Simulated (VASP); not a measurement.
# Al2Ga3Sb3 (P-4m2) in VASP: a series of runs

Al2Ga3Sb3 is run at these levels: PBE; tasks: single point.

All numbers are computed with VASP 6.6.1; they aren't measurements. Logs are shortened: lines on timing, memory, paths and dates and some standing lists are left out, and cuts for length are marked.

## 1. The cell of the first run

It takes space group P-4m2 (No. 115, tetragonal). The conventional cell has a = 4.367 Å, b = 4.367 Å, c = 12.220 Å, α = 90.00°, β = 90.00°, γ = 90.00°. Al (site symmetry 2mm) has 4 Sb at 2.69 Å within 3.5 Å. Within 3.4 Å of Ga (site symmetry 2mm) lie 2 Ga at 2.58 Å and 2 Sb at 2.70 Å. Ga (site symmetry -4m2) has 4 Ga at 2.58 Å within 3.4 Å. Within 3.6 Å of Sb (site symmetry 2mm) lie 2 Al at 2.69 Å and 2 Ga at 2.70 Å. Sb (site symmetry -4m2) has 4 Al at 2.69 Å within 3.5 Å.

## 2. Single point, PBE

Input file INCAR:

```
SYSTEM = Al2Ga3Sb3
PREC = Accurate
ENCUT = 500
EDIFF = 1E-6
ISMEAR = 0
SIGMA = 0.1
LREAL = .False.
LASPH = .True.
NELM = 120
ALGO = Normal
ISIF = 2
LWAVE = .False.
LCHARG = .False.
GGA = PE
NBANDS = 40
GGA_COMPAT = .False.
```

Input file KPOINTS:

```
Automatic mesh
0
Gamma
  4 4 2
  0 0 0
```

Input file POSCAR:

```
Al2Ga3Sb3
1.0
    4.3665005144      0.0000000000      0.0000000000
    0.0000000000      4.3665005144      0.0000000000
    0.0000000000      0.0000000000     12.2199498415
Al Ga Sb
2 3 3
Direct
    0.5000000000      0.0000000000      0.8720852526
    0.0000000000      0.5000000000      0.1279147474
    0.0000000000      0.5000000000      0.6131618047
    0.0000000000      0.0000000000      0.5000000000
    0.5000000000      0.0000000000      0.3868381953
    0.5000000000      0.5000000000      0.2570978960
    0.5000000000      0.5000000000      0.7429021040
    0.0000000000      0.0000000000      0.0000000000
```

Potentials or basis: VASP PAW PBE potentials, release 64 (Al, Ga_d, Sb).

Command:

```console
$ cat potpaw_PBE.64/Al/POTCAR potpaw_PBE.64/Ga_d/POTCAR potpaw_PBE.64/Sb/POTCAR > POTCAR
$ mpirun -np 1 vasp_std > vasp.out
```

OUTCAR:

```text
SYSTEM = Al2Ga3Sb3
   PREC = Accurate
   ENCUT = 500
   EDIFF = 1E-6
   ISMEAR = 0
   LREAL = .False.
   LASPH = .True.
   NELM = 120
   ISIF = 2
   GGA = PE

 ion  position               nearest neighbor table
   1  0.500  0.000  0.872-   8 2.69   8 2.69   7 2.69   7 2.69
   2  0.000  0.500  0.128-   8 2.69   8 2.69   6 2.69   6 2.69
   3  0.000  0.500  0.613-   4 2.58   4 2.58   7 2.70   7 2.70
   4  0.000  0.000  0.500-   3 2.58   5 2.58   3 2.58   5 2.58
   5  0.500  0.000  0.387-   4 2.58   4 2.58   6 2.70   6 2.70
   6  0.500  0.500  0.257-   2 2.69   2 2.69   5 2.70   5 2.70
   7  0.500  0.500  0.743-   1 2.69   1 2.69   3 2.70   3 2.70
   8  0.000  0.000  0.000-   1 2.69   2 2.69   2 2.69   1 2.69

  LATTYP: Found a simple tetragonal cell.
 ALAT       =     4.3665005144
 C/A-ratio  =     2.7985682817

  Lattice vectors:

 A1 = (   4.3665005144,   0.0000000000,   0.0000000000)
 A2 = (   0.0000000000,   4.3665005144,   0.0000000000)
 A3 = (   0.0000000000,   0.0000000000,  12.2199498415)

Analysis of symmetry for initial positions (statically):
=====================================================================
 Subroutine PRICEL returns:
 Original cell was already a primitive cell.

 Routine SETGRP: Setting up the symmetry group for a
 simple tetragonal supercell.

 Subroutine GETGRP returns: Found  8 space group operations
 (whereof  8 operations were pure point group operations)
 out of a pool of 16 trial point group operations.

The static configuration has the point symmetry D_2d.

Analysis of symmetry for dynamics (positions and initial velocities):
=====================================================================
 Subroutine PRICEL returns:
 Original cell was already a primitive cell.

 Routine SETGRP: Setting up the symmetry group for a
 simple tetragonal supercell.

 Subroutine GETGRP returns: Found  8 space group operations
 (whereof  8 operations were pure point group operations)
 out of a pool of 16 trial point group operations.

The dynamic configuration has the point symmetry D_2d.

 Subroutine INISYM returns: Found  8 space group operations
 (whereof  8 operations are pure point group operations),
 and found     1 'primitive' translations

----------------------------------------------------------------------------------------

                                     Primitive cell
[... 94 lines left out ...]
   IBRION =     -1    ionic relax: 0-MD 1-quasi-New 2-CG
   NFREE  =      0    steps in history (QN), initial steepest desc. (CG)
   ISIF   =      2    stress and relaxation
   ISYM   =      2    0-nonsym 1-usesym 2-fastsym
   POTIM  = 0.5000    time-step for ionic-motion
   TEBEG  =    0.0;   TEEND  =   0.0 temperature during run
   PSTRESS=    0.0 pullay stress
   NELECT =      60.0000    total number of electrons
   NUPDOWN=      -1.0000    fix difference up-down
   EMIN   =  10.00;   EMAX   =-10.00  energy-range for DOS
   EFERMI =   0.00;   METHOD = LEGACY
   ISMEAR =     0;   SIGMA  =   0.10  broadening in eV -4-tet -1-fermi 0-gaus
   EFERMI_NEDOS =   21; number of points for ismear=-14 and -15
   IALGO  =     38    algorithm
   IMIX   =      4    mixing-type and parameters
     AMIX     =   0.40;   BMIX     =  1.00
     AMIX_MAG =   1.60;   BMIX_MAG =  1.00
  volume/ion in A,a.u.               =      29.12       196.54
  Fermi-wavevector in a.u.,A,eV,Ry     =   1.041549  1.968242 14.759935  1.084825
  Thomas-Fermi vector in A             =   2.176175
   LORBIT       =      0    0 simple, 1 ext, 2 COOP (PROOUT), +10 PAW based schemes
   GGA     = PE    functional components
   LHFCALC =     F    Hartree Fock is set to
   AEXX    =    0.0000 exact exchange contribution
   IVDW    =     0    specifies the selected vdW correction
   LEPSILON=     F    determine dielectric tensor
   LRPA    =     F    only Hartree local field effects (RPA)
 non-spin polarized calculation
 Gauss-broadening in eV      SIGMA  =   0.10
  energy-cutoff  :      500.00
  volume of cell :      232.99
 maximum number of plane-waves:      5984
 NGX is ok and might be reduce to    32

 number of electron      60.0000034 magnetization

 Free energy of the ion-electron system (eV)
  ---------------------------------------------------
  ext. energy  EPLUGINS =         0.00000000
  ---------------------------------------------------
  free energy    TOTEN  =       -28.76378496 eV

  energy without entropy =      -28.74960832  energy(sigma->0) =      -28.75669664

 E-fermi :   3.8163     XC(G=0):  -8.7459

 val. band max:        3.5862616506   @ k =   0.2500   0.0000   0.0000
 cond. band min:       3.8222610145   @ k =   0.2500   0.0000   0.5000
 fundamental gap:      0.2359993639
 Fermi energy:         3.8162510660

 k-point     1 :       0.0000    0.0000    0.0000
  band No.  band energies     occupation
      1     -10.7819      2.00000
      2     -10.7819      2.00000
      3     -10.7784      2.00000
      4     -10.7275      2.00000
      5     -10.7146      2.00000
      6     -10.6296      2.00000
[... 505 lines left out ...]
     39       7.0233      0.00000
     40      10.9613      0.00000

------------------------ aborting loop because EDIFF is reached ----------------------------------------

  FORCE on cell =-STRESS in cart. coord.  units (eV):
  Direction    XX          YY          ZZ          XY          YZ          ZX
  --------------------------------------------------------------------------------------
  -------------------------------------------------------------------------------------
  Total        0.0390178      0.0390178      0.1869161      0.0000000      0.0000000      0.0000000
  in kB        0.2683100      0.2683100      1.2853483      0.0000000      0.0000000      0.0000000
  external PRESSURE =       0.6073227 kB  Pullay stress =       0.0000000 kB

 VOLUME and BASIS-vectors are now :
 -----------------------------------------------------------------------------
  energy-cutoff  :      500.00
  volume of cell :      232.99
      direct lattice vectors                 reciprocal lattice vectors
     4.366500514  0.000000000  0.000000000     0.229016348  0.000000000  0.000000000
     0.000000000  4.366500514  0.000000000     0.000000000  0.229016348  0.000000000
     0.000000000  0.000000000 12.219949842     0.000000000  0.000000000  0.081833396

 POSITION                                       TOTAL-FORCE (eV/Angst)
 -----------------------------------------------------------------------------------
      2.18325      0.00000     10.65684         0.000000     -0.000000      0.012006
      0.00000      2.18325      1.56311        -0.000000     -0.000000     -0.012006
      0.00000      2.18325      7.49281        -0.000000     -0.000000      0.014009
      0.00000      0.00000      6.10997         0.000000     -0.000000      0.000000
      2.18325      0.00000      4.72714        -0.000000     -0.000000     -0.014009
      2.18325      2.18325      3.14172        -0.000000     -0.000000      0.041474
      2.18325      2.18325      9.07823        -0.000000      0.000000     -0.041474
      0.00000      0.00000      0.00000        -0.000000     -0.000000      0.000000
 -----------------------------------------------------------------------------------
    total drift:                                0.000000      0.000000      0.000000

  FREE ENERGIE OF THE ION-ELECTRON SYSTEM (eV)
  ---------------------------------------------------
  free  energy   TOTEN  =       -28.7637849636 eV

  energy  without entropy=      -28.7496083179  energy(sigma->0) =      -28.75669664
```

OSZICAR:

```text
N       E                     dE             d eps       ncg     rms          rms(c)
DAV:   1     0.415548702532E+03    0.41555E+03   -0.24667E+04   992   0.164E+03
DAV:   2     0.256196317935E+02   -0.38993E+03   -0.37580E+03  1048   0.447E+02
DAV:   3    -0.264999151137E+02   -0.52120E+02   -0.50643E+02  1128   0.127E+02
DAV:   4    -0.288691365908E+02   -0.23692E+01   -0.23502E+01  1168   0.297E+01
DAV:   5    -0.289364260801E+02   -0.67289E-01   -0.67266E-01  1360   0.479E+00    0.572E+00
DAV:   6    -0.287960637422E+02    0.14036E+00   -0.22876E-01  1216   0.410E+00    0.340E+00
DAV:   7    -0.287610961889E+02    0.34968E-01   -0.22888E-01  1152   0.297E+00    0.553E-01
DAV:   8    -0.287623144227E+02   -0.12182E-02   -0.26113E-02  1096   0.271E+00    0.180E-01
DAV:   9    -0.287632190594E+02   -0.90464E-03   -0.61357E-03  1280   0.982E-01    0.818E-02
DAV:  10    -0.287635381952E+02   -0.31914E-03   -0.12382E-03  1144   0.430E-01    0.399E-02
DAV:  11    -0.287637311016E+02   -0.19291E-03   -0.31838E-04  1208   0.332E-01    0.137E-02
DAV:  12    -0.287637808175E+02   -0.49716E-04   -0.11640E-04  1392   0.103E-01    0.752E-03
DAV:  13    -0.287637848464E+02   -0.40289E-05   -0.14201E-05  1168   0.233E-02    0.184E-03
DAV:  14    -0.287637849636E+02   -0.11714E-06   -0.99346E-07   800   0.920E-03
   1 F= -.28763785E+02 E0= -.28756697E+02  d E =-.141766E-01
```

stdout:

```text
POSCAR found type information on POSCAR AlGaSb
 POSCAR found :  3 types and       8 ions
 scaLAPACK will be used
 LDA part: xc-table for (Slater+PW92), standard interpolation
 POSCAR, INCAR and KPOINTS ok, starting setup
 FFT: planning ... GRIDC
 FFT: planning ... GRID_SOFT
 FFT: planning ... GRID
 WAVECAR not read
 entering main loop
```

Wall time 87 s (1 thread of Intel Xeon 8481C, shared host); peak memory 0.34 GiB.

Results:

```
Free energy            : -28.7638 eV
Pressure               : 0.1 GPa
Largest force          : 0.041 eV/Å
Band gap on the k mesh : zero (bands 30 and 31 overlap by 2.02 eV)
```

Forces on the atoms (eV/Å):
```
Al   0.000  0.000  0.012
Al   0.000  0.000 -0.012
Ga   0.000  0.000  0.014
Ga   0.000  0.000  0.000
Ga   0.000  0.000 -0.014
Sb   0.000  0.000  0.041
Sb   0.000  0.000 -0.041
Sb   0.000  0.000  0.000
```

Levels at points of the mesh, in eV from the Fermi level:
```csv
k point,band 26,band 27,band 28,band 29,band 30,band 31,band 32,band 33,band 34,band 35
"(0.00, 0.00, 0.00)",-1.13,-0.74,-0.74,0.65,1.10,1.10,1.30,1.54,1.69,2.16
"(0.50, 0.00, 0.00)",-0.89,-0.80,-0.61,-0.37,0.04,0.80,1.32,1.61,2.62,2.95
"(0.50, 0.50, 0.00)",-2.57,-2.45,-2.01,-1.45,-1.45,-0.78,1.51,1.74,1.74,1.84
"(0.00, 0.00, 0.50)",-1.15,-0.77,-0.38,-0.38,0.80,0.80,1.46,1.57,2.22,2.34
"(0.50, 0.00, 0.50)",-1.14,-0.89,-0.80,-0.73,-0.62,0.79,2.16,2.28,2.37,2.85
"(0.50, 0.50, 0.50)",-2.41,-2.35,-2.29,-1.66,-1.66,-0.92,2.20,2.58,2.58,2.60
```

Caveat: spin-orbit coupling is left out, which moves the levels of the heavy elements.

## 3. Single point, PBE (30.93 Å³/atom)

This run uses another cell than the first one, of 30.93 Å³/atom.

Input file INCAR:

```
PREC = Accurate ; ENCUT = 500
EDIFF = 1E-6 ; ISMEAR = 0
SIGMA = 0.1 ; LREAL = F
LASPH = T ; NELM = 120
ALGO = Normal ; ISIF = 2
LWAVE = F ; LCHARG = F
GGA = PE ; NBANDS = 40
GGA_COMPAT = F
```

Input file KPOINTS:

```
Automatic mesh
0
Gamma
  8 8 4
```

Input file POSCAR:

```
Al2Ga3Sb3
1.0
    4.3846405680      0.0000000000      0.0000000000
    0.0000000000      4.3846405680      0.0000000000
    0.0000000000      0.0000000000     12.8696743254
Al Ga Sb
2 3 3
Direct
    0.5000000000      0.0000000000      0.8749334264
    0.0000000000      0.5000000000      0.1250665736
    0.0000000000      0.5000000000      0.6231735137
    0.0000000000      0.0000000000      0.5000000000
    0.5000000000      0.0000000000      0.3768264863
    0.5000000000      0.5000000000      0.2504048860
    0.5000000000      0.5000000000      0.7495951140
    0.0000000000      0.0000000000      0.0000000000
```

Potentials or basis: VASP PAW PBE potentials, release 64 (Al, Ga_d, Sb).

Command:

```console
$ cat potpaw_PBE.64/Al/POTCAR potpaw_PBE.64/Ga_d/POTCAR potpaw_PBE.64/Sb/POTCAR > POTCAR
$ mpirun -np 1 vasp_std > vasp.out
```

Run time: 6.5 min. Hardware: 1 thread of Oxide Virtual Turin-like, shared host; peak memory 0.51 GiB.

Results (log left out):

```
Free energy            : -28.7189 eV
Pressure               : -1.9 GPa
Largest force          : 0.012 eV/Å
Band gap on the k mesh : zero (bands 30 and 31 overlap by 2.00 eV)
```

Forces on the atoms (eV/Å):
```
Al   0.000  0.000  0.003
Al   0.000  0.000 -0.003
Ga   0.000  0.000 -0.012
Ga   0.000  0.000  0.000
Ga   0.000  0.000  0.012
Sb   0.000  0.000  0.002
Sb   0.000  0.000 -0.002
Sb   0.000  0.000  0.000
```

Levels at points of the mesh, in eV from the Fermi level:
| k point | band 26 | band 27 | band 28 | band 29 | band 30 | band 31 | band 32 | band 33 | band 34 | band 35 |
| --- | --- | --- | --- | --- | --- | --- | --- | --- | --- | --- |
| (0.00, 0.00, 0.00) | -0.96 | -0.47 | -0.47 | 0.53 | 0.90 | 1.34 | 1.34 | 1.72 | 1.85 | 2.31 |
| (0.50, 0.00, 0.00) | -0.72 | -0.64 | -0.43 | -0.43 | -0.13 | 1.20 | 1.24 | 1.40 | 2.66 | 2.99 |
| (0.50, 0.50, 0.00) | -2.35 | -2.30 | -1.94 | -1.33 | -1.33 | -0.66 | 1.64 | 1.71 | 1.71 | 1.76 |
| (0.00, 0.00, 0.50) | -1.12 | -0.95 | -0.25 | -0.25 | 1.12 | 1.12 | 1.68 | 1.74 | 2.12 | 2.43 |
| (0.50, 0.00, 0.50) | -1.10 | -0.86 | -0.72 | -0.63 | -0.43 | 1.24 | 2.06 | 2.22 | 2.33 | 2.61 |
| (0.50, 0.50, 0.50) | -2.27 | -2.18 | -2.14 | -1.47 | -1.47 | -0.77 | 2.17 | 2.45 | 2.45 | 2.50 |

Caveat: spin-orbit coupling is left out, which moves the levels of the heavy elements.

## 4. Single point, PBE (32.09 Å³/atom)

This run uses another cell than the first one, of 32.09 Å³/atom.

Input file INCAR:

```
SYSTEM = Al2Ga3Sb3
ALGO = Normal
EDIFF = 1E-6
ENCUT = 500
GGA = PE
GGA_COMPAT = .False.
ISIF = 2
ISMEAR = 0
LASPH = .True.
LCHARG = .True.
LELF = .True.
LREAL = .False.
LVHAR = .True.
LWAVE = .False.
NBANDS = 40
NELM = 120
PREC = Accurate
SIGMA = 0.1
```

Input file KPOINTS:

```
k-points
0
Gamma
  8 8 4
  0 0 0
```

Input file POSCAR:

```
Al2Ga3Sb3
1.0
    4.4387330471      0.0000000000      0.0000000000
    0.0000000000      4.4387330471      0.0000000000
    0.0000000000      0.0000000000     13.0317973889
Al Ga Sb
2 3 3
Direct
    0.5000000000      0.0000000000      0.8758576649
    0.0000000000      0.5000000000      0.1241423351
    0.0000000000      0.5000000000      0.6256628276
    0.0000000000      0.0000000000      0.5000000000
    0.5000000000      0.0000000000      0.3743371724
    0.5000000000      0.5000000000      0.2484251836
    0.5000000000      0.5000000000      0.7515748164
    0.0000000000      0.0000000000      0.0000000000
```

Command:

```console
$ cat potpaw_PBE.64/Al/POTCAR potpaw_PBE.64/Ga_d/POTCAR potpaw_PBE.64/Sb/POTCAR > POTCAR
$ mpirun -np 1 vasp_std > vasp.out
```

It took 7 min on 1 thread of Oxide Virtual Turin-like, shared host; peak memory 0.51 GiB.

Results (log left out):

- Free energy: -28.5757 eV
- Pressure: -2.9 GPa
- Largest force: 0.015 eV/Å
- Band gap on the k mesh: zero (bands 30 and 31 overlap by 1.94 eV)

Forces in eV/Å, atoms in the order of the input:
```
Al   0.000  0.000  0.005
Al   0.000  0.000 -0.005
Ga   0.000  0.000 -0.015
Ga   0.000  0.000  0.000
Ga   0.000  0.000  0.015
Sb   0.000  0.000  0.000
Sb   0.000  0.000  0.000
Sb   0.000  0.000  0.000
```

Levels at points of the mesh, in eV from the Fermi level:
```
           k point  band 26  band 27  band 28  band 29  band 30  band 31  band 32  band 33  band 34  band 35
(0.00, 0.00, 0.00)    -0.95    -0.44    -0.44     0.50     0.62     1.35     1.35     1.71     1.81     2.26
(0.50, 0.00, 0.00)    -0.73    -0.65    -0.43    -0.42    -0.14     1.11     1.28     1.28     2.54     2.89
(0.50, 0.50, 0.00)    -2.25    -2.22    -1.87    -1.26    -1.26    -0.59     1.70     1.72     1.72     1.77
(0.00, 0.00, 0.50)    -1.08    -1.04    -0.26    -0.26     1.15     1.15     1.67     1.67     1.97     2.37
(0.50, 0.00, 0.50)    -1.05    -0.84    -0.73    -0.65    -0.43     1.28     1.94     2.10     2.20     2.46
(0.50, 0.50, 0.50)    -2.19    -2.11    -2.05    -1.38    -1.38    -0.69     2.19     2.43     2.43     2.50
```

Caveat: spin-orbit coupling is left out, which moves the levels of the heavy elements.

## 5. Summary

| cell | k mesh | gap on the mesh (eV) | pressure (GPa) | largest force (eV/Å) |
| --- | --- | --- | --- | --- |
| a = 4.367, b = 4.367, c = 12.220 Å, 8 atoms, atomic positions A | 4 × 4 × 2 | none | 0.1 | 0.04 |
| a = 4.385, b = 4.385, c = 12.870 Å, 8 atoms, atomic positions B | 8 × 8 × 4 | none | -1.9 | 0.01 |
| a = 4.439, b = 4.439, c = 13.032 Å, 8 atoms, atomic positions C | 8 × 8 × 4 | none | -2.9 | 0.02 |

Alike in all rows: task single point; level PBE; potentials or basis VASP PAW PBE potentials, release 64 (Al, Ga_d, Sb); no spin polarisation; cutoff (eV) 500; smearing gaussian 0.1 eV.

Caveats: spin-orbit coupling is left out, which moves the levels of the heavy elements.

Total energies depend on the potentials used, so only differences within one code and one set of settings carry meaning.

The gap in the log of VASP goes by the Fermi energy; the results here count the filled bands.